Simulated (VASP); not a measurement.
# Ru (P6/mmm) in VASP: a series of runs, part 2 of 2

VASP 6.6.1. The steps go on from the part before.

**3. Single point, r2SCAN (15.49 Å³/atom)**

This run uses another cell than the first one, of 15.49 Å³/atom.

Input file POSCAR:

```
Ru
1.0
    4.4030075769      0.0000000000      0.0000000000
   -2.2015037884      3.8131164147      0.0000000000
    0.0000000000      0.0000000000      2.7677771263
Ru
3
Direct
    0.0000000000      0.0000000000      0.0000000000
    0.3333333333      0.6666666667      0.5000000000
    0.6666666667      0.3333333333      0.5000000000
```

Input file INCAR.step1:

```
PREC     = Accurate       # precision mode
ENCUT    = 520            # plane-wave cutoff, eV
ISMEAR   = -1             # smearing method
SIGMA    = 0.1            # smearing width, eV
LREAL    = F              # projectors in reciprocal space
LASPH    = T              # aspherical terms in the spheres
NELM     = 100            # most SCF steps
NBANDS   = 28             # bands
GGA      = PE             # functional
ALGO     = Normal         # electronic algorithm
EDIFF    = 1E-4           # SCF threshold, eV
LWAVE    = T              # write WAVECAR
LCHARG   = F              # write CHGCAR
```

Input file INCAR.step2:

```
PREC     = Accurate       # precision mode
ENCUT    = 520            # plane-wave cutoff, eV
EDIFF    = 1E-6           # SCF threshold, eV
ISMEAR   = -1             # smearing method
SIGMA    = 0.1            # smearing width, eV
LREAL    = F              # projectors in reciprocal space
LASPH    = T              # aspherical terms in the spheres
NELM     = 100            # most SCF steps
ALGO     = Normal         # electronic algorithm
ISIF     = 2              # what is computed and relaxed
LWAVE    = F              # write WAVECAR
LCHARG   = T              # write CHGCAR
METAGGA  = R2SCAN         # meta-GGA
LMIXTAU  = T            
LELF     = T              # ELF
LVHAR    = T            
NBANDS   = 28             # bands
ISTART   = 1
```

Input file KPOINTS:

```
regular mesh
0
Gamma
  10 10 13
```

Potentials or basis: VASP PAW PBE potentials, release 64 (Ru_pv).

Run with:

```bash
$ cat potpaw_PBE.64/Ru_pv/POTCAR > POTCAR
$ cp INCAR.step1 INCAR
$ mpirun -np 1 vasp_std > vasp.out
$ cp INCAR.step2 INCAR
$ mpirun -np 1 vasp_std > vasp.out
```

OUTCAR:

```text
PREC = Accurate
   ENCUT = 520
   EDIFF = 1E-6
   ISMEAR = -1
   LREAL = F
   LASPH = T
   NELM = 100
   ISIF = 2
   METAGGA = R2SCAN
   ISTART = 1

 ion  position               nearest neighbor table
   1  0.000  0.000  0.000-   2 2.89   3 2.89   2 2.89   3 2.89   3 2.89   3 2.89   2 2.89   2 2.89
                             3 2.89   3 2.89   2 2.89   2 2.89
   2  0.333  0.667  0.500-   3 2.54   3 2.54   3 2.54   1 2.89   1 2.89   1 2.89   1 2.89   1 2.89
                             1 2.89
   3  0.667  0.333  0.500-   2 2.54   2 2.54   2 2.54   1 2.89   1 2.89   1 2.89   1 2.89   1 2.89
                             1 2.89

  LATTYP: Found a hexagonal cell.
 ALAT       =     4.4030075769
 C/A-ratio  =     0.6286105754

  Lattice vectors:

 A1 = (   4.4030075769,   0.0000000000,   0.0000000000)
 A2 = (  -2.2015037884,   3.8131164147,   0.0000000000)
 A3 = (   0.0000000000,   0.0000000000,   2.7677771263)

Analysis of symmetry for initial positions (statically):
=====================================================================
 Subroutine PRICEL returns:
 Original cell was already a primitive cell.

 Routine SETGRP: Setting up the symmetry group for a
 hexagonal supercell.
[... 163 lines left out ...]
  ext. energy  EPLUGINS =         0.00000000
  ---------------------------------------------------
  free energy    TOTEN  =       -75.10175697 eV

  energy without entropy =      -74.97265860  energy(sigma->0) =      -75.03720779

 E-fermi :  10.6250     XC(G=0): -14.4597

 val. band max:       10.6203037617   @ k =   0.1000  -0.0000   0.2308
 cond. band min:      10.6262736081   @ k =   0.4000   0.2000   0.3846
 fundamental gap:      0.0059698463
 Fermi energy:        10.6249615952

 k-point     1 :       0.0000    0.0000    0.0000
  band No.  band energies     occupation
      1     -34.0818      2.00000
      2     -34.0818      2.00000
      3     -33.7272      2.00000
      4     -33.7272      2.00000
      5     -33.5375      2.00000
      6     -33.3533      2.00000
[... 733 lines left out ...]
     27      13.0303      0.00000
     28      18.9779      0.00000

 [... further k-points ...]
[... 5 lines left out ...]
  --------------------------------------------------------------------------------------
  -------------------------------------------------------------------------------------
  Total       -8.0685703     -8.0685703     -6.9575492     -0.0000000      0.0000000      0.0000000
  in kB     -278.1932299   -278.1932299   -239.8867459     -0.0000000      0.0000000      0.0000000
  external PRESSURE =    -265.4244019 kB  Pullay stress =       0.0000000 kB

 VOLUME and BASIS-vectors are now :
 -----------------------------------------------------------------------------
  energy-cutoff  :      520.00
  volume of cell :       46.47
      direct lattice vectors                 reciprocal lattice vectors
     4.403007577  0.000000000  0.000000000     0.227117483  0.131126340  0.000000000
    -2.201503788  3.813116415  0.000000000     0.000000000  0.262252680  0.000000000
     0.000000000  0.000000000  2.767777126     0.000000000  0.000000000  0.361300767

 POSITION                                       TOTAL-FORCE (eV/Angst)
 -----------------------------------------------------------------------------------
      0.00000      0.00000      0.00000        -0.000000      0.000000     -0.000000
     -0.00000      2.54208      1.38389         0.000000     -0.000000      0.000000
      2.20150      1.27104      1.38389        -0.000000      0.000000     -0.000000
 -----------------------------------------------------------------------------------
    total drift:                                0.000000      0.000000     -0.000000

  FREE ENERGIE OF THE ION-ELECTRON SYSTEM (eV)
  ---------------------------------------------------
  free  energy   TOTEN  =       -75.1017569680 eV

  energy  without entropy=      -74.9726586024  energy(sigma->0) =      -75.03720779
```

Run time: 7.9 min. Hardware: 1 thread of AMD EPYC 7R43 (Zen 3), shared host; peak memory 0.22 GiB.

Results:

* Free energy: -75.1018 eV
* Pressure: -26.5 GPa
* Band gap on the k mesh: zero (bands 21 and 22 overlap by 2.06 eV)

Stress tensor (GPa, compression positive):
```
-27.82   0.00   0.00
  0.00 -27.82   0.00
  0.00   0.00 -23.99
```

Caveat: the cell stands under tension; the PAW data sets were made with another functional, which shifts forces and pressure a little.

**4. Single point, r2SCAN**

This run uses another cell than the first one, of 13.83 Å³/atom.

Input file POSCAR:

```
Ru
1.0
    4.2397810094      0.0000000000      0.0000000000
   -2.1198905047      3.6717580606      0.0000000000
    0.0000000000      0.0000000000      2.6651711798
Ru
3
Direct
    0.0000000000      0.0000000000      0.0000000000
    0.3333333333      0.6666666667      0.5000000000
    0.6666666667      0.3333333333      0.5000000000
```

Input file INCAR.step1:

```
PREC     = Accurate       # precision mode
ENCUT    = 520            # plane-wave cutoff, eV
ISMEAR   = -1             # smearing method
SIGMA    = 0.1            # smearing width, eV
LREAL    = False          # projectors in reciprocal space
LASPH    = True           # aspherical terms in the spheres
NELM     = 100            # most SCF steps
NBANDS   = 28             # bands
GGA      = PE             # functional
ALGO     = Normal         # electronic algorithm
EDIFF    = 1E-4           # SCF threshold, eV
LWAVE    = True           # write WAVECAR
LCHARG   = False          # write CHGCAR
```

Input file INCAR.step2:

```
PREC     = Accurate       # precision mode
ENCUT    = 520            # plane-wave cutoff, eV
EDIFF    = 1E-7           # SCF threshold, eV
ISMEAR   = -1             # smearing method
SIGMA    = 0.1            # smearing width, eV
LREAL    = False          # projectors in reciprocal space
LASPH    = True           # aspherical terms in the spheres
NELM     = 100            # most SCF steps
ALGO     = Normal         # electronic algorithm
ISIF     = 2              # what is computed and relaxed
LWAVE    = False          # write WAVECAR
LCHARG   = False          # write CHGCAR
METAGGA  = R2SCAN         # meta-GGA
LMIXTAU  = True         
NBANDS   = 28             # bands
ISTART   = 1
```

Input file KPOINTS:

```
Automatic mesh
0
Gamma
  11 11 16
```

Run with:

```bash
$ cat potpaw_PBE.64/Ru_pv/POTCAR > POTCAR
$ cp INCAR.step1 INCAR
$ mpirun -np 1 vasp_std > vasp.out
$ cp INCAR.step2 INCAR
$ mpirun -np 1 vasp_std > vasp.out
```

Run time: 8.3 min. Hardware: 1 thread of AMD EPYC 7R43 (Zen 3), shared host; peak memory 0.21 GiB.

The run converged. Its results:

```yaml
Free_energy: -75.5380 eV
Pressure: 1.5 GPa
Band_gap_on_the_k_mesh: zero (bands 21 and 22 overlap by 2.60 eV)
```

Stress tensor (GPa, compression positive):
```
1.38 0.00 0.00
0.00 1.38 0.00
0.00 0.00 1.85
```

Levels at points of the mesh, in eV from the Fermi level:
```tsv
k point	band 19	band 20	band 21	band 22	band 23	band 24
(0.00, 0.00, 0.00)	-2.24	-1.49	-1.49	-1.39	-1.39	1.75
(0.00, 0.00, 0.50)	-2.05	0.71	0.71	1.40	1.40	2.49
```

Caveat: the PAW data sets were made with another functional, which shifts forces and pressure a little.

**5. The runs side by side**

| cell | k mesh | gap on the mesh (eV) | pressure (GPa) |
| --- | --- | --- | --- |
| a = 4.350, b = 4.350, c = 2.734 Å, angles 90.0, 90.0, 120.0°, 3 atoms | 10 × 10 × 13 | none | -19.4 |
| a = 4.403, b = 4.403, c = 2.768 Å, angles 90.0, 90.0, 120.0°, 3 atoms | 10 × 10 × 13 | none | -26.5 |
| a = 4.240, b = 4.240, c = 2.665 Å, angles 90.0, 90.0, 120.0°, 3 atoms | 11 × 11 × 16 | none | 1.5 |

Alike in all rows: task single point; level r2SCAN; potentials or basis VASP PAW PBE potentials, release 64 (Ru_pv); no spin polarisation; cutoff (eV) 520; smearing fermi-dirac 0.1 eV.

Caveats: the PAW data sets were made with another functional, which shifts forces and pressure a little; the cell stands under tension (at least some runs).

Absolute energies hang on the potentials; compare differences alone.
